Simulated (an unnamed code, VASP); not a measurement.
## PtSe2: VASP beside the unnamed code

File POSCAR:

```
PtSe2
1.0
    3.7469111531      0.0000000000      0.0000000000
   -1.8734555765      3.2449202443      0.0000000000
    0.0000000000      0.0000000000     50.4147279314
Se Pt
6 3
Direct
    0.6666666667      0.3333333333      0.3767349710
    0.3333333333      0.6666666667      0.4282551847
    0.6666666667      0.3333333333      0.4743521937
    0.3333333333      0.6666666667      0.5256478063
    0.6666666667      0.3333333333      0.5717448153
    0.3333333333      0.6666666667      0.6232650290
    0.0000000000      0.0000000000      0.4028272061
    0.0000000000      0.0000000000      0.5000000000
    0.0000000000      0.0000000000      0.5971727939
```

INCAR.step1

```
ALGO = Normal
DIPOL = 0.5 0.5 0.500
EDIFF = 1E-4
ENCUT = 520
GGA = PE
IDIPOL = 3
ISMEAR = 0
LASPH = T
LCHARG = F
LDIPOL = T
LREAL = F
LWAVE = T
NBANDS = 43
NELM = 100
PREC = Accurate
SIGMA = 0.1
```

The input INCAR.step2:

```
ALGO = Normal
DIPOL = 0.5 0.5 0.500
EDIFF = 1E-6
ENCUT = 520
IDIPOL = 3
ISIF = 2
ISMEAR = 0
ISTART = 1
LASPH = T
LCHARG = F
LDIPOL = T
LMIXTAU = T
LREAL = F
LWAVE = F
METAGGA = R2SCAN
NBANDS = 43
NELM = 100
PREC = Accurate
SIGMA = 0.1
```

KPOINTS

```
k-points
0
Gamma
  12 12 1
```

Input for the unnamed code:

```yaml
crystal:
  lattice:
    - [3.7469111531, 0.0, 0.0]
    - [-1.8734555765, 3.2449202443, 0.0]
    - [0.0, 0.0, 50.4147279314]
  atoms:
    - { symbol: Se, position: [0.6666666667, 0.3333333333, 0.376734971] }
    - { symbol: Pt, position: [0.0, 0.0, 0.4028272061] }
    - { symbol: Se, position: [0.3333333333, 0.6666666667, 0.4282551847] }
    - { symbol: Se, position: [0.6666666667, 0.3333333333, 0.4743521937] }
    - { symbol: Pt, position: [0.0, 0.0, 0.5] }
    - { symbol: Se, position: [0.3333333333, 0.6666666667, 0.5256478063] }
    - { symbol: Se, position: [0.6666666667, 0.3333333333, 0.5717448153] }
    - { symbol: Pt, position: [0.0, 0.0, 0.5971727939] }
    - { symbol: Se, position: [0.3333333333, 0.6666666667, 0.623265029] }
  periodic: [true, true, false]
basis:
  ecutwfc: 500
kpoints:
  mp_grid: { grid: [12, 12, 1] }
  band_path:
    path:
      - [0.0, 0.0, 0.0]
      - [0.05, 0.0, 0.0]
      - [0.1, 0.0, 0.0]
      - [0.15, 0.0, 0.0]
      - [0.2, 0.0, 0.0]
      - [0.25, 0.0, 0.0]
      - [0.3, 0.0, 0.0]
      - [0.35, 0.0, 0.0]
      - [0.4, 0.0, 0.0]
      - [0.45, 0.0, 0.0]
      - [0.5, 0.0, 0.0]
      - [0.4833333333, 0.0333333333, 0.0]
      - [0.4666666667, 0.0666666667, 0.0]
      - [0.45, 0.1, 0.0]
      - [0.4333333333, 0.1333333333, 0.0]
      - [0.4166666667, 0.1666666667, 0.0]
      - [0.4, 0.2, 0.0]
      - [0.3833333333, 0.2333333333, 0.0]
      - [0.3666666667, 0.2666666667, 0.0]
      - [0.35, 0.3, 0.0]
      - [0.3333333333, 0.3333333333, 0.0]
      - [0.3, 0.3, 0.0]
      - [0.2666666667, 0.2666666667, 0.0]
      - [0.2333333333, 0.2333333333, 0.0]
      - [0.2, 0.2, 0.0]
      - [0.1666666667, 0.1666666667, 0.0]
      - [0.1333333333, 0.1333333333, 0.0]
      - [0.1, 0.1, 0.0]
      - [0.0666666667, 0.0666666667, 0.0]
      - [0.0333333333, 0.0333333333, 0.0]
      - [0.0, 0.25, 0.0]
    npoints: 1
hamiltonian:
  xc: r2scan
scf:
  occupations: { method: gaussian, width: 0.1 }
  n_extra_bands: 6
output:
  forces: true
  stress: true
  eigenvalues: true
  write_density: true
  write_potential: true
  elf: true
  volumetric_format: npy
```

Alike in both runs: task single point; functional r2SCAN; k mesh 12 × 12 × 1; occupations gaussian, width 0.1 eV; no spin polarisation.

```csv
,VASP,unnamed code
version,VASP 6.6.1,unnamed code
potentials or method,"VASP PAW PBE potentials, release 64 (Se, Pt)","scalar-relativistic, plane waves, PAW"
plane-wave cutoff (eV),520,500
valence electrons in the cell,66,150
```

|  | VASP | unnamed code | unnamed code less VASP |
| --- | --- | --- | --- |
| gap on the k mesh at the Fermi level (eV) | 0.09 | 0.10 | +0.010 |
| least direct gap on the mesh (eV) | 0.80 | 0.81 | +0.008 |
| rms of the force components (eV/Å) | 0.104 | 0.110 | +0.0057 |

VASP's potentials were made for PBE, not for r2SCAN. VASP's potentials hold 66 valence electrons a cell and the unnamed code's 150, so a difference there can come from the potentials and not from the codes. The unnamed code's warnings: xc potential rough in thin density.

Spin-orbit coupling is off throughout.

Run times:

- unnamed code: 108 s of wall time on 4 threads of an Arm Neoverse N1, started by `dft run input.yaml --threads 4 --pin off --max-ram 10240MiB --backend cpu --events-out ev --progress --plain --runs-dir out`.

Each time is that of a single run on a host shared with other jobs, which can slow it. A run may also have computed things that aren't shown. The unnamed code was a development build.
